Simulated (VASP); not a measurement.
A run of VASP 6.6.1 is set up as follows.

INCAR

```
ALGO = Normal ; EDIFF = 1E-7
EDIFFG = -0.05 ; ENCUT = 600
GGA = PE ; GGA_COMPAT = F
IBRION = 2 ; ISIF = 3
ISMEAR = -1 ; IVDW = 13
LASPH = T ; LCHARG = F
LREAL = F ; LWAVE = F
NELM = 120 ; NELMIN = 4
NSW = 60 ; PREC = Accurate
SIGMA = 0.1
```

Contents of KPOINTS:

```
k-points
0
Gamma
  4 4 4
```

Contents of POSCAR:

```
Mg3PtN
1.0
    4.1635920000      0.0000000000      0.0000000000
    0.0000000000      4.1635920000      0.0000000000
    0.0000000000      0.0000000000      4.1635920000
Pt Mg N
1 3 1
Direct
    0.0000000000      0.0000000000      0.0000000000
    0.0000000000      0.5000000000      0.5000000000
    0.5000000000      0.0000000000      0.5000000000
    0.5000000000      0.5000000000      0.0000000000
    0.5000000000      0.5000000000      0.5000000000
```

Potentials or basis: VASP PAW PBE potentials, release 64 (Pt, Mg, N).

Command:

```bash
$ cat potpaw_PBE.64/Pt/POTCAR potpaw_PBE.64/Mg/POTCAR potpaw_PBE.64/N/POTCAR > POTCAR
$ mpirun -np 1 vasp_std > vasp.out
```

(1) Estimate the dispersion energy per atom.

(2) Predict the band gap on the k mesh.

## Answers

(1) -0.232 eV.

(2) zero (an odd number of electrons rules out a gap without spin polarisation).

Caveat: the k points lie up to 0.38 Å⁻¹ apart in the final cell, too coarse for converged energies and pressures of a metal; the relaxation stopped at its first step, so nothing moved; spin-orbit coupling is left out, which moves the levels of the heavy elements.

Time and hardware: the PBE+D4 cell relaxation behind this (5 atoms in its input) took 51 s on one MPI rank of Intel Xeon 8481C. The host was shared with other jobs.
